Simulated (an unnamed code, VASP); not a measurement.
# GaN in VASP and in the unnamed code

```
Ga N
1.0
    -3.18000    0.00000    0.00000
    -1.59000   -2.75396    0.00000
     0.00000    0.00000   12.33200
Ga N
4 4
Cartesian
  -1.5900 -0.9180 6.7804
  -1.5900 -0.9180 1.6144
  -3.1800 -1.8360 9.3634
  -3.1800 -1.8360 4.1974
  -1.5900 -0.9180 8.7176
  -1.5900 -0.9180 3.5516
  -3.1800 -1.8360 0.9686
  -3.1800 -1.8360 6.1346
```

Alike in both runs: task single point; functional r2SCAN; k mesh 10 × 10 × 3; occupations gaussian, width 0.05 eV; no spin polarisation.

|  | VASP | unnamed code |
| --- | --- | --- |
| version | VASP 6.6.1 | unnamed code |
| potentials or method | VASP PAW PBE potentials, release 64 (Ga_d, N), cutoff 520 eV | scalar-relativistic, plane waves, PAW |
| valence electrons in the cell | 72 | 72 |

The unnamed code gave:

- gap on the k mesh at the Fermi level (eV): none
- pressure (GPa): -1.0
- traceless stress, the component that is largest in VASP (GPa): 0.25
- rms of the force components (eV/Å): 0.797

Q: What did VASP give for the same quantities?

A: gap on the k mesh at the Fermi level (eV): none; pressure (GPa): -0.1; traceless stress, the component that is largest in VASP (GPa): 0.03; rms of the force components (eV/Å): 0.795.

VASP's potentials were made for PBE, not for r2SCAN. Atom by atom the forces differ by 0.018 eV/Å (rms over components). A gap of «none» marks a metal or a gap that the smearing closes.

Run times:

- unnamed code: 17 s of wall time on 2 threads of a virtual AMD Turin (Zen 5), started by `dft run input.yaml --threads 2 --pin off --max-ram 5120MiB --backend cpu --events-out ev --progress --plain --runs-dir out`.

Each run was timed once on a host shared with other jobs, which can slow it. A run may also have computed things that aren't shown. The unnamed code was a development build.
